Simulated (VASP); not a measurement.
# Al16BO24 (a cell with a defect) in VASP: further runs

Al16BO24 (a cell with a defect) is run at these levels: PBE; tasks: single point.

Program: VASP 6.6.1. These are calculated values, not measurements. Logs are shortened: lines on timing, memory, paths and dates and some standing lists are left out, and cuts for length are marked.

## 1. The cell of the first run

The cell holds a defect, 41 atoms: a = 5.181 Å, b = 10.361 Å, c = 10.361 Å, α = 55.29°, β = 55.29°, γ = 55.29°.

## 2. Single point, PBE

Input file INCAR:

```
SYSTEM = Al16BO24
PREC = Accurate
ENCUT = 520
EDIFF = 1E-6
ISMEAR = -1
SIGMA = 0.01
LREAL = Auto
LASPH = .TRUE.
NELM = 120
ALGO = Normal
ISIF = 2
LWAVE = .FALSE.
LCHARG = .FALSE.
GGA = PE
NELECT = 194.0
NBANDS = 124
GGA_COMPAT = .FALSE.
```

Input file KPOINTS:

```
regular mesh
0
G
  1 1 1
  0 0 0
```

Input file POSCAR:

```
Al16BO24
1.0
    2.4039417600      1.3879164200      4.3742070900
   -4.8078835200      2.7758328500      8.7484141900
    0.0000000000     -5.5516656900      8.7484141900
Al O B
16 24 1
Direct
    0.6333428489      0.3085589151      0.3473930204
    0.8313967342      0.4379902965      0.4339193256
    0.1543254109      0.0712915150      0.0729691094
    0.3663538681      0.1739635245      0.1651459699
    0.6668026390      0.3278693635      0.8210002431
    0.9383555758      0.4195449299      0.8984353505
    0.1520496156      0.0772182643      0.5689712474
    0.3587744146      0.1682600659      0.6855080857
    0.6319198777      0.8309551524      0.3242047853
    0.8500408759      0.9323122619      0.4215044318
    0.1769155103      0.5794216045      0.0685850854
    0.3107183715      0.6784754363      0.2027806782
    0.6486440895      0.8236704566      0.8176998665
    0.8606482736      0.9438392812      0.9149156733
    0.1409256220      0.5874522492      0.5680156933
    0.3546338774      0.6785225087      0.6775161655
    0.4400362787      0.0312718862      0.3726022461
    0.9482941489      0.1319251814      0.2695278059
    0.0349067556      0.3845675129      0.1966939034
    0.7594091577      0.2178373047      0.0328974034
    0.2328746642      0.2865323431      0.4609395817
    0.4980154485      0.4808124249      0.1660438134
    0.4584648699      0.0087189813      0.8831173614
    0.9629894591      0.1318984898      0.7686801190
    0.0740000487      0.3723596464      0.7175369058
    0.7457306591      0.2157329871      0.5355890835
    0.3227490675      0.2531768826      0.9463115633
    0.5555197487      0.4808592207      0.6262507499
    0.4424827108      0.5236513439      0.3885415194
    0.9221367497      0.6349111887      0.2753253089
    0.0473006982      0.8769630350      0.2262633031
    0.7580952956      0.6720085721      0.0423904089
    0.2461794126      0.7926025983      0.4573987197
    0.5663219455      0.9684444215      0.1198068117
    0.4579011352      0.5245702502      0.8792189785
    0.9534246450      0.6463237527      0.7478758009
    0.0557453980      0.8729955026      0.7299170688
    0.7449901879      0.7225158449      0.5276788076
    0.2421736921      0.7829208915      0.9690832759
    0.5566440863      0.9812527581      0.6165517340
    0.8318919709      0.4967572194      0.0669814349
```

Potentials or basis: VASP PAW PBE potentials, release 64 (Al, O, B).

The run is started by

```console
> cat potpaw_PBE.64/Al/POTCAR potpaw_PBE.64/O/POTCAR potpaw_PBE.64/B/POTCAR > POTCAR
> mpirun -np 1 vasp_gam > vasp.out
```

OUTCAR:

```text
SYSTEM = Al16BO24
   PREC = Accurate
   ENCUT = 520
   EDIFF = 1E-6
   ISMEAR = -1
   LREAL = Auto
   LASPH = .TRUE.
   NELM = 120
   ISIF = 2
   GGA = PE
   NELECT = 194.0

 ion  position               nearest neighbor table
   1  0.633  0.309  0.347-  21 1.79  18 1.86  22 1.86  26 1.89  19 2.04  29 2.05  41 2.39   8 2.70
                             2 2.76   4 2.96  12 2.96  10 3.10   2 3.26   7 3.35
   2  0.831  0.438  0.434-  28 1.80  21 1.82  30 1.87  29 1.91  26 2.12  19 2.32  15 2.76   1 2.76
                             7 2.88  11 2.94   5 3.18   9 3.20   1 3.26
   3  0.154  0.071  0.073-  20 1.84  31 1.87  23 1.88  27 1.95  18 1.97  34 1.98   4 2.63  10 2.79
                             6 2.80  14 2.82   8 3.17  12 3.21   4 3.24
   4  0.366  0.174  0.165-  20 1.84  17 1.90  19 1.93  34 1.98  18 1.98  27 2.03   3 2.63   9 2.75
                             5 2.78   1 2.96   3 3.24   7 3.31  11 3.35
   5  0.667  0.328  0.821-  27 1.80  24 1.88  28 1.89  25 1.94  35 1.96  20 2.02   6 2.68   4 2.78
                             8 2.78  16 2.81   6 3.02  14 3.15   2 3.18
   6  0.938  0.420  0.898-  25 1.84  27 1.85  36 1.96  41 2.00  20 2.14  35 2.16  22 2.54  15 2.66
                             5 2.68   3 2.80   5 3.02  11 3.06  13 3.28   8 3.32  16 3.33
   7  0.152  0.077  0.569-  17 1.85  26 1.85  37 1.93  21 1.97  40 1.97  24 1.99   8 2.72  14 2.76
                            10 2.79   2 2.88   8 3.24  16 3.25   4 3.31   1 3.35
   8  0.359  0.168  0.686-  26 1.84  25 1.86  23 1.89  24 1.89  40 1.95  21 2.22   1 2.70   7 2.72
                            13 2.75   5 2.78   3 3.17   7 3.24   6 3.32  14 3.36
   9  0.632  0.831  0.324-  33 1.79  34 1.86  30 1.86  17 1.95  38 2.00  31 2.00  10 2.69  12 2.71
                             4 2.75  16 2.82   2 3.20  10 3.20  14 3.31
  10  0.850  0.932  0.422-  33 1.82  40 1.86  18 1.90  31 1.94  17 1.99  38 2.04   9 2.69  15 2.76
                             3 2.79   7 2.79   1 3.10   9 3.20  13 3.23  12 3.35
  11  0.177  0.579  0.069-  35 1.83  39 1.89  22 1.91  32 1.93  19 1.98  30 1.99  41 2.39  12 2.65
                            14 2.93   2 2.94   6 3.06  16 3.23   4 3.35
  12  0.311  0.678  0.203-  31 1.77  29 1.86  22 1.87  32 1.92  30 1.94  39 2.17  41 2.39  11 2.65
                             9 2.71   1 2.96  15 3.01  13 3.08   3 3.21  10 3.35
  13  0.649  0.824  0.818-  36 1.82  39 1.89  40 1.90  23 1.92  37 2.01  32 2.13   8 2.75  16 2.81
                            14 2.83  12 3.08  14 3.19  10 3.23   6 3.28
  14  0.861  0.944  0.915-  24 1.81  34 1.84  39 1.86  37 1.95  23 1.96  32 2.57   7 2.76   3 2.82
                            13 2.83  11 2.93   5 3.15  13 3.19   9 3.31   8 3.36
  15  0.141  0.587  0.568-  29 1.80  36 1.83  38 1.84  25 1.96  33 1.99  28 2.05   6 2.66  16 2.69
                             2 2.76  10 2.76  12 3.01  16 3.22
  16  0.355  0.679  0.678-  38 1.84  37 1.87  35 1.92  28 1.93  36 1.94  33 2.13  15 2.69   5 2.81
                            13 2.81   9 2.82  15 3.22  11 3.23   7 3.25   6 3.33
  17  0.440  0.031  0.373-   7 1.85   4 1.90   9 1.95  10 1.99
  18  0.948  0.132  0.270-   1 1.86  10 1.90   3 1.97   4 1.98
  19  0.035  0.385  0.197-  41 1.64   4 1.93  11 1.98   1 2.04   2 2.32
  20  0.759  0.218  0.033-   3 1.84   4 1.84   5 2.02   6 2.14
  21  0.233  0.287  0.461-   1 1.79   2 1.82   7 1.97   8 2.22
  22  0.498  0.481  0.166-  41 1.48   1 1.86  12 1.87  11 1.91   6 2.54
  23  0.458  0.009  0.883-   3 1.88   8 1.89  13 1.92  14 1.96
  24  0.963  0.132  0.769-  14 1.81   5 1.88   8 1.89   7 1.99
  25  0.074  0.372  0.718-   6 1.84   8 1.86   5 1.94  15 1.96
  26  0.746  0.216  0.536-   8 1.84   7 1.85   1 1.89   2 2.12
  27  0.323  0.253  0.946-   5 1.80   6 1.85   3 1.95   4 2.03
  28  0.556  0.481  0.626-   2 1.80   5 1.89  16 1.93  15 2.05
  29  0.442  0.524  0.389-  15 1.80  12 1.86   2 1.91   1 2.05
  30  0.922  0.635  0.275-   9 1.86   2 1.87  12 1.94  11 1.99
  31  0.047  0.877  0.226-  12 1.77   3 1.87  10 1.94   9 2.00
  32  0.758  0.672  0.042-  41 1.52  12 1.92  11 1.93  13 2.13  14 2.57
  33  0.246  0.793  0.457-   9 1.79  10 1.82  15 1.99  16 2.13
  34  0.566  0.968  0.120-  14 1.84   9 1.86   4 1.98   3 1.98
  35  0.458  0.525  0.879-  11 1.83  16 1.92   5 1.96   6 2.16
  36  0.953  0.646  0.748-  13 1.82  15 1.83  16 1.94   6 1.96
  37  0.056  0.873  0.730-  16 1.87   7 1.93  14 1.95  13 2.01
  38  0.745  0.723  0.528-  16 1.84  15 1.84   9 2.00  10 2.04
  39  0.242  0.783  0.969-  14 1.86  11 1.89  13 1.89  12 2.17
  40  0.557  0.981  0.617-  10 1.86  13 1.90   8 1.95   7 1.97
  41  0.832  0.497  0.067-  22 1.48  32 1.52  19 1.64   6 2.00  12 2.39  11 2.39   1 2.39

  LATTYP: Found a base centered monoclinic cell.
 ALAT       =    14.1357249055
 B/A-ratio  =     0.6802457681
 C/A-ratio  =     0.3664920511
 COS(beta)  =    -0.1016821385

  Lattice vectors:

 A1 = (   7.2118252800,  -1.3879164300,  -4.3742071000)
 A2 = (   2.4039417600,   6.9395821100,  -4.3742071000)
 A3 = (   2.4039417600,   1.3879164200,   4.3742070900)

Analysis of symmetry for initial positions (statically):
=====================================================================
 Subroutine PRICEL returns:
 Original cell was already a primitive cell.

 Routine SETGRP: Setting up the symmetry group for a
 base centered monoclinic supercell.

 Subroutine GETGRP returns: Found  1 space group operations
 (whereof  1 operations were pure point group operations)
[... 137 lines left out ...]

  Length of vectors
     0.251967932  0.125983966  0.125983966

  Shift w.r.t. Gamma in fractional coordinates (k-lattice)
     0.000000000  0.000000000  0.000000000

 Subroutine IBZKPT returns following result:
 ===========================================

 Found      1 irreducible k-points:

 Following reciprocal coordinates:
            Coordinates               Weight
  0.000000  0.000000  0.000000      1.000000
   k-points           NKPTS =      1   k-points in BZ     NKDIM =      1   number of bands    NBANDS=    124
   number of dos      NEDOS =    301   number of ions     NIONS =     41
   total plane-waves  NPLWV = 256000
   dimension x,y,z NGX =    40 NGY =   80 NGZ =   80
   dimension x,y,z NGXF=    80 NGYF=  160 NGZF=  160
   ions per type =              16  24   1
   NGX,Y,Z   is equivalent  to a cutoff of  12.84, 12.84, 12.84 a.u.
   NGXF,Y,Z  is equivalent  to a cutoff of  25.67, 25.67, 25.67 a.u.
 SYSTEM =  Al16BO24
   PREC   = accura    normal or accurate (medium, high low for compatibility)
   ISTART =      0    job   : 0-new  1-cont  2-samecut
   ICHARG =      2    charge: 1-file 2-atom 10-const
   ISPIN  =      1    spin polarized calculation?
   LNONCOLLINEAR =      F non collinear calculations
   LSORBIT =      F    spin-orbit coupling
   LASPH  =      T    aspherical Exc in radial PAW
   ENCUT  =  520.0 eV  38.22 Ry    6.18 a.u.   9.63 19.27 19.27*2*pi/ulx,y,z
   NELM   =    120;   NELMIN=  2; NELMDL= -5     # of ELM steps
   EDIFF  = 0.1E-05   stopping-criterion for ELM
   LREAL  =      T    real-space projection
   EDIFFG = 0.1E-04   stopping-criterion for IOM
   NSW    =      0    number of steps for IOM
   IBRION =     -1    ionic relax: 0-MD 1-quasi-New 2-CG
   NFREE  =      0    steps in history (QN), initial steepest desc. (CG)
   ISIF   =      2    stress and relaxation
   ISYM   =      2    0-nonsym 1-usesym 2-fastsym
   POTIM  = 0.5000    time-step for ionic-motion
   TEBEG  =    0.0;   TEEND  =   0.0 temperature during run
   PSTRESS=    0.0 pullay stress
   NELECT =     194.0000    total number of electrons
   NUPDOWN=      -1.0000    fix difference up-down
   EMIN   =  10.00;   EMAX   =-10.00  energy-range for DOS
   EFERMI =   0.00;   METHOD = LEGACY
   ISMEAR =    -1;   SIGMA  =   0.01  broadening in eV -4-tet -1-fermi 0-gaus
   EFERMI_NEDOS =   21; number of points for ismear=-14 and -15
   IALGO  =     38    algorithm
   IMIX   =      4    mixing-type and parameters
     AMIX     =   0.40;   BMIX     =  1.00
     AMIX_MAG =   1.60;   BMIX_MAG =  1.00
  volume/ion in A,a.u.               =       8.54        57.65
  Fermi-wavevector in a.u.,A,eV,Ry     =   1.344444  2.540631 24.592943  1.807530
  Thomas-Fermi vector in A             =   2.472437
   LORBIT       =      0    0 simple, 1 ext, 2 COOP (PROOUT), +10 PAW based schemes
   GGA     = PE    functional components
   LHFCALC =     F    Hartree Fock is set to
   AEXX    =    0.0000 exact exchange contribution
   IVDW    =     0    specifies the selected vdW correction
   LEPSILON=     F    determine dielectric tensor
   LRPA    =     F    only Hartree local field effects (RPA)
 non-spin polarized calculation
  energy-cutoff  :      520.00
  volume of cell :      350.27
 maximum number of plane-waves:      4692
 NGX is ok and might be reduce to    40

 number of electron     194.0000001 magnetization

 Free energy of the ion-electron system (eV)
  ---------------------------------------------------
  ext. energy  EPLUGINS =         0.00000000
  ---------------------------------------------------
  free energy    TOTEN  =      -307.20644530 eV

  energy without entropy =     -307.20644530  energy(sigma->0) =     -307.20644530

 E-fermi :   9.3320     XC(G=0): -11.6017

 val. band max:        9.0112768782   @ k =   0.0000   0.0000   0.0000
 cond. band min:      11.9720363967   @ k =   0.0000   0.0000   0.0000
 fundamental gap:      2.9607595185
 Fermi energy:         9.3320141983

 k-point     1 :       0.0000    0.0000    0.0000
  band No.  band energies     occupation
      1     -13.8846      2.00000
      2     -12.7681      2.00000
      3     -12.1469      2.00000
      4     -12.0481      2.00000
      5     -11.9897      2.00000
      6     -11.9187      2.00000
[... 101 lines left out ...]
    108      15.5512      0.00000
    109      15.5860      0.00000
 [bands above 109 left out]

------------------------ aborting loop because EDIFF is reached ----------------------------------------

  FORCE on cell =-STRESS in cart. coord.  units (eV):
  Direction    XX          YY          ZZ          XY          YZ          ZX
  --------------------------------------------------------------------------------------
  -------------------------------------------------------------------------------------
  Total        6.4572634     20.6658513     -3.2779700      1.3107054     -3.6855766     -5.6755039
  in kB       29.5366507     94.5292135    -14.9940071      5.9953955    -16.8584710    -25.9607463
  external PRESSURE =      36.3572857 kB  Pullay stress =       0.0000000 kB

 VOLUME and BASIS-vectors are now :
 -----------------------------------------------------------------------------
  energy-cutoff  :      520.00
  volume of cell :      350.27
      direct lattice vectors                 reciprocal lattice vectors
     2.403941760  1.387916420  4.374207090     0.207991728  0.120084080  0.076204287
    -4.807883520  2.775832850  8.748414190    -0.103995864  0.060042040  0.038102144
     0.000000000 -5.551665690  8.748414190    -0.000000000 -0.120084080  0.038102144

 POSITION                                       TOTAL-FORCE (eV/Angst)
 -----------------------------------------------------------------------------------
      0.03900     -0.19308      8.50891        -0.004544     -0.005830     -0.009683
     -0.10718     -0.03928     11.26453         0.009960      0.007198      0.004588
      0.02823      0.00698      1.93710         0.003675      0.000403     -0.005475
      0.04430      0.07453      4.56918        -0.005226     -0.006855      0.016503
      0.02660     -2.72234     12.96752        -0.000508      0.004286     -0.009135
      0.23863     -2.52087     15.63480        -0.013164     -0.007757     -0.006278
[... 33 lines left out ...]
     -3.37961      0.07348     16.41313         0.000580     -0.003148     -0.000651
     -0.38853      2.16165      8.57069         0.086534      0.054614     -0.025288
 -----------------------------------------------------------------------------------
    total drift:                                0.006563     -0.000873     -0.030520

  FREE ENERGIE OF THE ION-ELECTRON SYSTEM (eV)
  ---------------------------------------------------
  free  energy   TOTEN  =      -307.2064453035 eV

  energy  without entropy=     -307.2064453035  energy(sigma->0) =     -307.20644530
```

Wall time 2.1 min (1 thread of Intel Xeon (Emerald Rapids), shared host); peak memory 0.52 GiB.

Results:

- Free energy: -307.2064 eV
- Largest force: 0.105 eV/Å

Forces on the atoms (eV/Å):
```
Al  -0.005 -0.006 -0.010
Al   0.010  0.007  0.005
Al   0.004  0.000 -0.005
Al  -0.005 -0.007  0.017
Al  -0.001  0.004 -0.009
Al  -0.013 -0.008 -0.006
Al  -0.005  0.002 -0.007
Al  -0.003 -0.005  0.015
Al   0.003  0.001 -0.007
Al  -0.004 -0.005  0.006
Al   0.012 -0.020  0.011
Al  -0.015  0.003  0.017
Al  -0.003 -0.008 -0.005
Al   0.002 -0.001  0.005
Al  -0.001 -0.001 -0.012
Al   0.001  0.005  0.002
O    0.004  0.006 -0.005
O    0.002 -0.003  0.004
O    0.017 -0.016  0.007
O   -0.004  0.011  0.007
O   -0.001  0.001 -0.001
O   -0.049 -0.041 -0.049
O   -0.011  0.005  0.001
O   -0.001 -0.012  0.000
O    0.005  0.008 -0.005
O    0.010  0.002  0.006
O    0.000 -0.008  0.003
O   -0.002 -0.001 -0.001
O    0.007  0.016 -0.006
O   -0.004 -0.007 -0.004
O   -0.003  0.012  0.010
O   -0.041  0.019  0.041
O   -0.005 -0.006 -0.004
O    0.001  0.000  0.000
O   -0.001  0.004 -0.003
O   -0.003 -0.014  0.002
O    0.005  0.003  0.002
O    0.001 -0.001  0.000
O    0.006  0.009  0.005
O    0.001 -0.003 -0.001
B    0.087  0.055 -0.025
```

Levels at points of the mesh, in eV from the Fermi level:
| k point | band 94 | band 95 | band 96 | band 97 | band 98 | band 99 | band 100 | band 101 |
| --- | --- | --- | --- | --- | --- | --- | --- | --- |
| (0.00, 0.00, 0.00) | -3.35 | -3.27 | -3.20 | -0.32 | 2.64 | 4.58 | 5.08 | 5.30 |

Caveat: the k points lie up to 1.22 Å⁻¹ apart, too coarse for converged energies, forces and pressures; the cell carries a net charge on a neutralising background, which shifts energy and pressure; the cell is charged against a uniform background, so pressure and absolute levels hang on convention.

(Continued in part 2 of 2.)
